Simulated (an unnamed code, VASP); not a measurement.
# Two plane-wave programs on Pd

```
Pd
1.0
     4.62332    0.00000    0.00000
    -2.31166    4.00392    0.00000
     0.00000    0.00000    2.74263
Pd
3
Direct
  0.00000 0.00000 0.00000
  0.33333 0.66667 0.50000
  0.66667 0.33333 0.50000
```

Alike in both runs: task single point; functional PBE; k mesh 9 × 9 × 13; occupations fermi-dirac, width 0.05 eV; collinear spin.

```csv
,VASP,unnamed code
version,VASP 6.6.1,unnamed code
potentials or method,"VASP PAW PBE potentials, release 64 (Pd)","plane waves (420 eV) with PAW, scalar-relativistic"
plane-wave cutoff (eV),520,420
valence electrons in the cell,30,54
```

```tsv
	VASP	unnamed code	unnamed code less VASP
pressure (GPa)	-9.9	-9.7	+0.21
traceless stress, the component that is largest in VASP (GPa)	0.33	0.30	-0.026
net moment per atom (μB)	0.19	0.19	-0.001
size of the moment on the site where the two differ most (μB)	0.19	0.19	+0.001
```

Site moments also hang on the region over which each program counts them. With one functional, cell and mesh, what is left measures potentials, basis and numerics. VASP's potentials hold 30 valence electrons a cell and the unnamed code's 54, so a difference there can come from the potentials and not from the codes.

How long it took:

- unnamed code: 67 s of wall time on 1 thread of an Intel Xeon Platinum 8259CL (Skylake/Cascade Lake), started by `dft run input.yaml --threads 1 --pin off --max-ram 3584MiB --backend cpu --events-out ev --progress --plain --runs-dir out`.

Each time is that of a single run on a host shared with other jobs, which can slow it. A run may also have computed things that aren't shown. The unnamed code was a development build.
